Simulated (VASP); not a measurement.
CaPb3, 4 atoms in the cell. The structure is cubic, space group Pm-3m (No. 221). Conventional cell: a = 4.850 Å, b = 4.850 Å, c = 4.850 Å, α = 90.00°, β = 90.00°, γ = 90.00°. Ca (site symmetry m-3m) has 12 Pb at 3.43 Å within 4.5 Å. Pb (site symmetry 4/mmm) has 4 Ca at 3.43 Å and 8 Pb at 3.43 Å within 4.5 Å. 

```yaml
Program: VASP 6.6.1
Task: single point
Functional: PBEsol
Potentials_or_basis: VASP PAW PBE potentials, release 64 (Ca_sv, Pb_d)
Cutoff: 400 eV
k_mesh: 7 × 7 × 7
Occupations: gaussian, width 0.2984 eV
Spin: no spin polarisation
Dipole_correction: no
k_mesh_for_the_DOS: 11 × 11 × 11
Occupations_for_the_DOS: tetrahedron
Further_INCAR_settings: ALGO = Normal; EDIFF = 1e-06; NBANDS = 34
```

Potentials or basis: VASP PAW PBE potentials, release 64 (Ca_sv, Pb_d).

The run is started by

```bash
$ cat potpaw_PBE.64/Ca_sv/POTCAR potpaw_PBE.64/Pb_d/POTCAR > POTCAR
$ cp INCAR.step1 INCAR
$ cp KPOINTS.step1 KPOINTS
$ mpirun -np 1 vasp_std > vasp.out
$ cp INCAR.step2 INCAR
$ cp KPOINTS.step2 KPOINTS
$ mpirun -np 1 vasp_std > vasp.out
```

Hardware: 1 thread of Intel Xeon 8481C, with other jobs on the host.

Q: How long does it take, and how much memory?

A: Run time: 2.6 min on 1 thread of Intel Xeon 8481C, on a shared host, peak memory 0.26 GiB. Counts: k points 56.
